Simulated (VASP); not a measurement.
Set up this calculation in VASP 6.6.1, as the native input.

- Task: single point
- Functional: PBE
- Potentials or basis: VASP PAW PBE potentials, release 64 (Sr_sv, Rh_pv)
- Cutoff: 500 eV
- k mesh: 6 × 6 × 6
- Occupations: gaussian, width 0.1 eV
- Spin: no spin polarisation
- Dipole correction: no
- Further INCAR settings: ALGO = Normal; EDIFF = 1e-06; NBANDS = 20

The structure of SrRh lies in POSCAR:

```
SrRh
1.0
   -2.1173804199      2.1173804199      2.9893325627
    2.1173804199     -2.1173804199      2.9893325627
    2.1173804199      2.1173804199     -2.9893325627
Sr Rh
1 1
Direct
    0.0000000000      0.0000000000      0.0000000000
    0.5000000000      0.5000000000      0.0000000000
```

The cell was generated, and may not be a known phase.

One way to write it, as run:

INCAR

```
SYSTEM = SrRh
ALGO = Normal
EDIFF = 1E-6
ENCUT = 500
GGA = PE
GGA_COMPAT = .False.
ISIF = 2
ISMEAR = 0
LASPH = .True.
LCHARG = .True.
LELF = .True.
LREAL = .False.
LVHAR = .True.
LWAVE = .False.
NBANDS = 20
NELM = 120
PREC = Accurate
SIGMA = 0.1
```

KPOINTS

```
k-points
0
Gamma
  6 6 6
  0 0 0
```

Potentials or basis: VASP PAW PBE potentials, release 64 (Sr_sv, Rh_pv).

Launch:

```bash
$ cat potpaw_PBE.64/Sr_sv/POTCAR potpaw_PBE.64/Rh_pv/POTCAR > POTCAR
$ mpirun -np 1 vasp_std > vasp.out
```

It gave:

```json
{
  "Pressure": "0.3 GPa",
  "Band gap on the k mesh": "zero (an odd number of electrons rules out a gap without spin polarisation)"
}
```

Run time: 40 s on 1 thread of Intel(R) Xeon(R) Processor (Emerald Rapids) (shared host), peak memory 0.19 GiB.
